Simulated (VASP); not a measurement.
# ZnSn6O16 (a cell with a defect) in VASP: settings compared

The runs below take ZnSn6O16 (a cell with a defect) through single point, with PBE, LDA, r2SCAN.

Program: VASP 6.6.1. These are calculated values, not measurements. Logs are shortened: lines on timing, memory, paths and dates and some standing lists are left out, and cuts for length are marked.

## 1. The cell of the first run

The cell holds a defect, 23 atoms: a = 6.827 Å, b = 6.827 Å, c = 6.476 Å, α = 90.00°, β = 90.00°, γ = 90.00°.

## 2. Single point, PBE

INCAR

```
PREC = Accurate ; ENCUT = 520
EDIFF = 1E-6 ; ISMEAR = -1
SIGMA = 0.01 ; LREAL = False
LASPH = True ; NELM = 120
ALGO = Normal ; ISIF = 2
LWAVE = False ; LCHARG = False
GGA = PE ; NBANDS = 113
NELECT = 196.0 ; GGA_COMPAT = False
```

KPOINTS

```
Automatic mesh
0
Gamma
  1 1 1
  0.25 0.25 0.25
```

POSCAR

```
ZnSn6O16
1.0
    4.8274600300      4.8274600300      0.0000000000
   -4.8274600300      4.8274600300      0.0000000000
    0.0000000000      0.0000000000      6.4759066800
Sn Zn O
6 1 16
Direct
    0.0025274161      0.4996985962      0.2516368874
    0.4991940865     -0.0009049272      0.2443574434
    0.0004739552     -0.0003235656     -0.0004959923
   -0.0016320177      0.4998345890      0.7472516574
    0.5017606536     -0.0002180236      0.7546294660
    0.0004734374     -0.0003186976      0.4995180073
    0.5004607982      0.4992841960     -0.0006508741
    0.0069072555      0.8100646045      0.2514111275
    0.5020958195      0.2905773411      0.2222590706
   -0.0034585475      0.1894435157      0.2509088040
    0.4896911596      0.7071361500      0.2217999843
    0.2936519394      0.0064729692     -0.0026975373
    0.8131006732      0.5046836193      0.0012160459
    0.1879030576      0.4950927579     -0.0023006817
    0.7072480101     -0.0077321199      0.0016684922
    0.0044539986      0.8100208962      0.7481147026
    0.5112674128      0.2916962525      0.7765905608
   -0.0059073508      0.1894274617      0.7476330712
    0.4987895260      0.7082456362      0.7768359318
    0.3040772976      0.0035724791      0.5003951045
    0.8124539562      0.5071476480      0.4985042496
    0.1884506540      0.4925766314      0.5003452273
    0.6968752676     -0.0051032012      0.4985541268
```

Potentials or basis: VASP PAW PBE potentials, release 64 (Sn_d, Zn, O).

The run is started by

```console
$ cat potpaw_PBE.64/Sn_d/POTCAR potpaw_PBE.64/Zn/POTCAR potpaw_PBE.64/O/POTCAR > POTCAR
$ mpirun -np 1 vasp_std > vasp.out
```

OUTCAR:

```text
PREC = Accurate
   ENCUT = 520
   EDIFF = 1E-6
   ISMEAR = -1
   LREAL = False
   LASPH = True
   NELM = 120
   ISIF = 2
   GGA = PE
   NELECT = 196.0

 ion  position               nearest neighbor table
   1  0.003  0.500  0.252-  22 2.05  21 2.06  13 2.07  14 2.08  10 2.12   8 2.12   4 3.21   4 3.27

   2  0.499  0.999  0.244-   9 2.00  11 2.00  15 2.12  20 2.13  12 2.13  23 2.13   5 3.17   5 3.30
                             3 3.76
   3  0.000  1.000  1.000-  12 2.00  15 2.00  16 2.08  10 2.08   8 2.08  18 2.08   6 3.24   6 3.24
                             2 3.76   5 3.76
   4  0.998  0.500  0.747-  21 2.05  22 2.06  13 2.08  14 2.08  16 2.12  18 2.12   1 3.21   1 3.27

   5  0.502  1.000  0.755-  19 2.00  17 2.00  12 2.12  23 2.13  15 2.13  20 2.13   2 3.17   2 3.30
                             3 3.76
   6  0.000  1.000  0.500-   8 2.06  18 2.06  16 2.07  10 2.07  20 2.07  23 2.07   3 3.24   3 3.24

   7  0.500  0.499  0.999-  11 2.02  17 2.02  19 2.03   9 2.03  14 2.13  13 2.13
   8  0.007  0.810  0.251-   6 2.06   3 2.08   1 2.12
   9  0.502  0.291  0.222-   2 2.00   7 2.03
  10  0.997  0.189  0.251-   6 2.07   3 2.08   1 2.12
  11  0.490  0.707  0.222-   2 2.00   7 2.02
  12  0.294  0.006  0.997-   3 2.00   5 2.12   2 2.13
  13  0.813  0.505  0.001-   1 2.07   4 2.08   7 2.13
  14  0.188  0.495  0.998-   4 2.08   1 2.08   7 2.13
  15  0.707  0.992  0.002-   3 2.00   2 2.12   5 2.13
  16  0.004  0.810  0.748-   6 2.07   3 2.08   4 2.12
  17  0.511  0.292  0.777-   5 2.00   7 2.02
  18  0.994  0.189  0.748-   6 2.06   3 2.08   4 2.12
  19  0.499  0.708  0.777-   5 2.00   7 2.03
  20  0.304  0.004  0.500-   6 2.07   2 2.13   5 2.13
  21  0.812  0.507  0.499-   4 2.05   1 2.06
  22  0.188  0.493  0.500-   1 2.05   4 2.06
  23  0.697  0.995  0.499-   6 2.07   5 2.13   2 2.13

  LATTYP: Found a simple tetragonal cell.
 ALAT       =     6.8270594462
 C/A-ratio  =     0.9485645659

  Lattice vectors:

 A1 = (   4.8274600300,   4.8274600300,   0.0000000000)
 A2 = (  -4.8274600300,   4.8274600300,   0.0000000000)
 A3 = (   0.0000000000,   0.0000000000,   6.4759066800)

Analysis of symmetry for initial positions (statically):
=====================================================================
 Subroutine PRICEL returns:
 Original cell was already a primitive cell.

 Routine SETGRP: Setting up the symmetry group for a
 simple tetragonal supercell.

 Subroutine GETGRP returns: Found  1 space group operations
 (whereof  1 operations were pure point group operations)
 out of a pool of 16 trial point group operations.

The static configuration has the point symmetry C_1 .

Analysis of symmetry for dynamics (positions and initial velocities):
=====================================================================
 Subroutine PRICEL returns:
 Original cell was already a primitive cell.

 Routine SETGRP: Setting up the symmetry group for a
 simple tetragonal supercell.

 Subroutine GETGRP returns: Found  1 space group operations
 (whereof  1 operations were pure point group operations)
 out of a pool of 16 trial point group operations.

The dynamic configuration has the point symmetry C_1 .

 Subroutine INISYM returns: Found  1 space group operations
 (whereof  1 operations are pure point group operations),
 and found     1 'primitive' translations

----------------------------------------------------------------------------------------

                                     Primitive cell

  volume of cell :     301.8339

  direct lattice vectors                    reciprocal lattice vectors
     4.827460030  4.827460030  0.000000000     0.103574136  0.103574136  0.000000000
    -4.827460030  4.827460030  0.000000000    -0.103574136  0.103574136  0.000000000
     0.000000000  0.000000000  6.475906680     0.000000000  0.000000000  0.154418532

  length of vectors
     6.827059446  6.827059446  6.475906680     0.146475947  0.146475947  0.154418532

  position of ions in fractional coordinates (direct lattice)
     0.002527416  0.499698596  0.251636887
     0.499194086  0.999095073  0.244357443
     0.000473955  0.999676434  0.999504008
     0.998367982  0.499834589  0.747251657
     0.501760654  0.999781976  0.754629466
     0.000473437  0.999681302  0.499518007
[... 15 lines left out ...]
     0.188450654  0.492576631  0.500345227
     0.696875268  0.994896799  0.498554127

  ion indices of the primitive-cell ions
   primitive index   ion index
                 1           1
                 2           2
                 3           3
                 4           4
                 5           5
                 6           6
[... 15 lines left out ...]
                22          22
                23          23

----------------------------------------------------------------------------------------

 KPOINTS: Automatic mesh

Automatic generation of k-mesh.
 Grid dimensions read from file:
 generate k-points for:    1    1    1

 Generating k-lattice:

  Cartesian coordinates                     Fractional coordinates (reciprocal lattice)
     0.103574136  0.103574136  0.000000000     1.000000000  0.000000000  0.000000000
    -0.103574136  0.103574136  0.000000000     0.000000000  1.000000000  0.000000000
     0.000000000  0.000000000  0.154418532     0.000000000  0.000000000  1.000000000

  Length of vectors
     0.146475947  0.146475947  0.154418532

  Shift w.r.t. Gamma in fractional coordinates (k-lattice)
     0.250000000  0.250000000  0.250000000

 Subroutine IBZKPT returns following result:
 ===========================================

 Found      4 irreducible k-points:

 Following reciprocal coordinates:
            Coordinates               Weight
  0.250000  0.250000  0.250000      2.000000
 -0.250000  0.250000  0.250000      2.000000
 -0.250000 -0.250000  0.250000      2.000000
  0.250000 -0.250000  0.250000      2.000000
   k-points           NKPTS =      4   k-points in BZ     NKDIM =      4   number of bands    NBANDS=    113
   number of dos      NEDOS =    301   number of ions     NIONS =     23
   total plane-waves  NPLWV = 139968
   dimension x,y,z NGX =    54 NGY =   54 NGZ =   48
   dimension x,y,z NGXF=   108 NGYF=  108 NGZF=   96
   ions per type =               6   1  16
   NGX,Y,Z   is equivalent  to a cutoff of  13.15, 13.15, 12.32 a.u.
   NGXF,Y,Z  is equivalent  to a cutoff of  26.30, 26.30, 24.64 a.u.
 SYSTEM =  unknown system
   PREC   = accura    normal or accurate (medium, high low for compatibility)
   ISTART =      0    job   : 0-new  1-cont  2-samecut
   ICHARG =      2    charge: 1-file 2-atom 10-const
   ISPIN  =      1    spin polarized calculation?
   LNONCOLLINEAR =      F non collinear calculations
   LSORBIT =      F    spin-orbit coupling
   LASPH  =      T    aspherical Exc in radial PAW
   ENCUT  =  520.0 eV  38.22 Ry    6.18 a.u.  12.69 12.69 12.04*2*pi/ulx,y,z
   NELM   =    120;   NELMIN=  2; NELMDL= -5     # of ELM steps
   EDIFF  = 0.1E-05   stopping-criterion for ELM
   LREAL  =      F    real-space projection
   EDIFFG = 0.1E-04   stopping-criterion for IOM
   NSW    =      0    number of steps for IOM
   IBRION =     -1    ionic relax: 0-MD 1-quasi-New 2-CG
   NFREE  =      0    steps in history (QN), initial steepest desc. (CG)
   ISIF   =      2    stress and relaxation
   ISYM   =      2    0-nonsym 1-usesym 2-fastsym
   POTIM  = 0.5000    time-step for ionic-motion
   TEBEG  =    0.0;   TEEND  =   0.0 temperature during run
   PSTRESS=    0.0 pullay stress
   NELECT =     196.0000    total number of electrons
   NUPDOWN=      -1.0000    fix difference up-down
   EMIN   =  10.00;   EMAX   =-10.00  energy-range for DOS
   EFERMI =   0.00;   METHOD = LEGACY
   ISMEAR =    -1;   SIGMA  =   0.01  broadening in eV -4-tet -1-fermi 0-gaus
   EFERMI_NEDOS =   21; number of points for ismear=-14 and -15
   IALGO  =     38    algorithm
   IMIX   =      4    mixing-type and parameters
     AMIX     =   0.40;   BMIX     =  1.00
     AMIX_MAG =   1.60;   BMIX_MAG =  1.00
  volume/ion in A,a.u.               =      13.12        88.56
  Fermi-wavevector in a.u.,A,eV,Ry     =   1.417656  2.678981 27.344290  2.009749
  Thomas-Fermi vector in A             =   2.538863
   LORBIT       =      0    0 simple, 1 ext, 2 COOP (PROOUT), +10 PAW based schemes
   GGA     = PE    functional components
   LHFCALC =     F    Hartree Fock is set to
   AEXX    =    0.0000 exact exchange contribution
   IVDW    =     0    specifies the selected vdW correction
   LEPSILON=     F    determine dielectric tensor
   LRPA    =     F    only Hartree local field effects (RPA)
 non-spin polarized calculation
  energy-cutoff  :      520.00
  volume of cell :      301.83
 maximum number of plane-waves:      8114
 NGX is ok and might be reduce to    50
   NGX = 25   NGY = 25   NGZ = 25

 number of electron     196.0000031 magnetization

 Free energy of the ion-electron system (eV)
  ---------------------------------------------------
  ext. energy  EPLUGINS =         0.00000000
  ---------------------------------------------------
  free energy    TOTEN  =      -111.14204437 eV

  energy without entropy =     -111.12725417  energy(sigma->0) =     -111.13464927

 E-fermi :   4.1591     XC(G=0): -10.6238

 val. band max:        4.1443862788   @ k =   0.2500  -0.2500   0.2500
 cond. band min:       4.1749567365   @ k =  -0.2500   0.2500   0.2500
 fundamental gap:      0.0305704576
 Fermi energy:         4.1591030533

 k-point     1 :       0.2500    0.2500    0.2500
  band No.  band energies     occupation
      1     -18.0208      2.00000
      2     -17.9665      2.00000
      3     -17.7765      2.00000
      4     -17.5055      2.00000
      5     -17.4157      2.00000
      6     -17.2877      2.00000
[... 102 lines left out ...]
    109      11.7561      0.00000
    110      11.9063      0.00000

 k-point     2 :      -0.2500    0.2500    0.2500
  band No.  band energies     occupation
      1     -18.0208      2.00000
      2     -17.9660      2.00000
      3     -17.7777      2.00000
      4     -17.5055      2.00000
      5     -17.4153      2.00000
      6     -17.2877      2.00000
[... 102 lines left out ...]
    109      11.7495      0.00000
    110      11.8884      0.00000

 k-point     3 :      -0.2500   -0.2500    0.2500
  band No.  band energies     occupation
      1     -18.0205      2.00000
      2     -17.9662      2.00000
      3     -17.7778      2.00000
      4     -17.5059      2.00000
      5     -17.4151      2.00000
      6     -17.2877      2.00000
[... 102 lines left out ...]
    109      11.7452      0.00000
    110      11.9039      0.00000

 k-point     4 :       0.2500   -0.2500    0.2500
  band No.  band energies     occupation
      1     -18.0205      2.00000
      2     -17.9667      2.00000
      3     -17.7767      2.00000
      4     -17.5059      2.00000
      5     -17.4155      2.00000
      6     -17.2877      2.00000
[... 102 lines left out ...]
    109      11.7650      0.00000
    110      11.8954      0.00000
 [bands above 110 left out]

------------------------ aborting loop because EDIFF is reached ----------------------------------------

  FORCE on cell =-STRESS in cart. coord.  units (eV):
  Direction    XX          YY          ZZ          XY          YZ          ZX
  --------------------------------------------------------------------------------------
  -------------------------------------------------------------------------------------
  Total       47.2756995     48.1781848     42.1089511      1.5590972      0.2088459      0.0821860
  in kB      250.9461837    255.7367048    223.5203430      8.2759111      1.1085838      0.4362553
  external PRESSURE =     243.4010772 kB  Pullay stress =       0.0000000 kB

 VOLUME and BASIS-vectors are now :
 -----------------------------------------------------------------------------
  energy-cutoff  :      520.00
  volume of cell :      301.83
      direct lattice vectors                 reciprocal lattice vectors
     4.827460030  4.827460030  0.000000000     0.103574136  0.103574136  0.000000000
    -4.827460030  4.827460030  0.000000000    -0.103574136  0.103574136  0.000000000
     0.000000000  0.000000000  6.475906680     0.000000000  0.000000000  0.154418532

 POSITION                                       TOTAL-FORCE (eV/Angst)
 -----------------------------------------------------------------------------------
     -2.40007      2.42448      1.62958        -0.013097      0.001995      0.022315
     -2.41325      7.23293      1.58244         0.024656     -0.039026      0.009091
     -4.82361      4.82819      6.47269        -0.002872     -0.002493      0.002878
      2.40665      7.23251      4.83913         0.016711      0.005380     -0.022548
     -2.40418      7.24864      4.88691        -0.021847      0.030202     -0.011743
     -4.82364      4.82821      3.23483         0.000197     -0.000312     -0.001342
[... 15 lines left out ...]
     -1.46816      3.28763      3.24019         0.035354      0.074502      0.038153
     -1.43869      8.16696      3.22859        -0.020372      0.015033     -0.014800
 -----------------------------------------------------------------------------------
    total drift:                               -0.001643     -0.000256      0.000346

  FREE ENERGIE OF THE ION-ELECTRON SYSTEM (eV)
  ---------------------------------------------------
  free  energy   TOTEN  =      -111.1420443730 eV

  energy  without entropy=     -111.1272541709  energy(sigma->0) =     -111.13464927
```

It took 4.6 min on 1 thread of Intel Xeon Platinum 8559C (Emerald Rapids), shared host; peak memory 0.39 GiB.

What came out:

```yaml
Free_energy: -111.1420 eV
Largest_force: 0.091 eV/Å
```

Forces in eV/Å, atoms in the order of the input:
```
Sn  -0.013  0.002  0.022
Sn   0.025 -0.039  0.009
Sn  -0.003 -0.002  0.003
Sn   0.017  0.005 -0.023
Sn  -0.022  0.030 -0.012
Sn   0.000  0.000 -0.001
Zn   0.000  0.000  0.002
O    0.013 -0.038 -0.030
O   -0.008  0.063  0.035
O   -0.019  0.031  0.013
O   -0.003  0.030  0.053
O    0.017 -0.023  0.021
O   -0.029 -0.038 -0.011
O    0.034  0.020  0.007
O   -0.019  0.039 -0.022
O    0.018 -0.033 -0.014
O    0.001 -0.027 -0.039
O   -0.013  0.034  0.023
O    0.007 -0.059 -0.043
O    0.014 -0.006  0.016
O   -0.031 -0.079 -0.033
O    0.035  0.075  0.038
O   -0.020  0.015 -0.015
```

Levels at points of the mesh, in eV from the Fermi level:
| k point | band 95 | band 96 | band 97 | band 98 | band 99 | band 100 | band 101 | band 102 |
| --- | --- | --- | --- | --- | --- | --- | --- | --- |
| (0.25, 0.25, 0.25) | -0.37 | -0.32 | -0.10 | -0.02 | 0.02 | 2.57 | 4.13 | 4.31 |

Caveat: the cell carries a net charge on a neutralising background, which shifts energy and pressure; the cell is charged against a uniform background, so pressure and absolute levels hang on convention; spin-orbit coupling is left out, which moves the levels of the heavy elements.

(Continued in part 2 of 2.)
